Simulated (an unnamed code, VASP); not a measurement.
**Two plane-wave programs on Bi2S**

The input INCAR:

```
PREC     = Accurate       # precision mode
ENCUT    = 600            # plane-wave cutoff, eV
EDIFF    = 1E-7           # SCF threshold, eV
ISMEAR   = 0              # smearing method
SIGMA    = 0.1            # smearing width, eV
LREAL    = False          # projectors in reciprocal space
LASPH    = True           # aspherical terms in the spheres
NELM     = 60             # most SCF steps
ALGO     = Normal         # electronic algorithm
ISIF     = 3              # what is computed and relaxed
LWAVE    = False          # write WAVECAR
LCHARG   = False          # write CHGCAR
GGA      = PE             # functional
IBRION   = 2              # ionic algorithm
NSW      = 90             # ionic steps
EDIFFG   = -0.04          # ionic threshold
```

File KPOINTS:

```
regular mesh
0
Gamma
  6 6 2
```

The input POSCAR:

```
Bi2S
1.0
    1.8224748200     -2.9991688800      0.0000000000
    1.8224748200      2.9991688800      0.0000000000
    0.0000000000      0.0000000000      8.2761196400
Bi S
2 1
Direct
    0.3309651900      0.6690348100      0.0000000000
    0.6690348100      0.3309651900      0.0000000000
    0.0000000000      0.0000000000      0.0000000000
```

Input for the unnamed code:

```yaml
crystal:
  lattice:
    - [1.82247482, -2.99916888, 0.0]
    - [1.82247482, 2.99916888, 0.0]
    - [0.0, 0.0, 8.27611964]
  atoms:
    - { symbol: Bi, position: [0.33096519, 0.66903481, 0.0] }
    - { symbol: Bi, position: [0.66903481, 0.33096519, 0.0] }
    - { symbol: S, position: [0.0, 0.0, 0.0] }
basis:
  ecutwfc: 420
kpoints:
  mp_grid: { grid: [6, 6, 2] }
hamiltonian:
  xc: pbe
scf:
  occupations: { method: gaussian, width: 0.1 }
  lower_state_search: "off"
output:
  forces: true
  stress: true
  eigenvalues: true
relax:
  adjacent_minimum: "off"
  f_tol: 0.04
  max_steps: 70
  cell: { stress_tol: 0.4 }
```

Alike in both runs: task relaxation of cell and atoms; functional PBE; k mesh 6 × 6 × 2; occupations gaussian, width 0.1 eV; no spin polarisation.

|  | VASP | unnamed code |
| --- | --- | --- |
| version | VASP 6.6.1 | unnamed code |
| potentials or method | VASP PAW PBE potentials, release 64 (Bi_d, S), cutoff 600 eV | scalar-relativistic, plane waves, PAW |
| valence electrons in the cell | 36 | 36 |

The unnamed code gave:

| Property | Result |
| --- | --- |
| relaxed volume (Å³/atom) | 44.62 |
| relaxed length of the cell vector where the two differ most in proportion (Å) | 2.773 |

**Question.** Which values does VASP return?

**Answer.** Relaxed volume (Å³/atom): 68.46; relaxed length of the cell vector where the two differ most in proportion (Å): 8.250.

One of these differences is far larger than is usual between the two programs; its cause wasn't traced.

The k mesh is coarse, so the values compare programs but aren't converged. Spin-orbit coupling is off throughout. Noted on VASP's run: the volume moved by over 15 %.

How long it took:

|  | unnamed code | VASP |
| --- | --- | --- |
| wall time | 277 s | not given |
| run on | 1 thread | 1 core |
| processor | Arm Neoverse V1 | Intel Xeon 6975P-C (Granite Rapids) |
| launch command | `dft run input.yaml --threads 1 --pin off --max-ram 2560MiB --backend cpu --events-out ev --progress --plain --runs-dir out` | `mpirun -np 1 vasp_std > vasp.out` |

Each run was timed once on a host shared with other jobs, which can slow it. The unnamed code's time covers its whole relaxation, of 69 steps. The unnamed code was a development build.
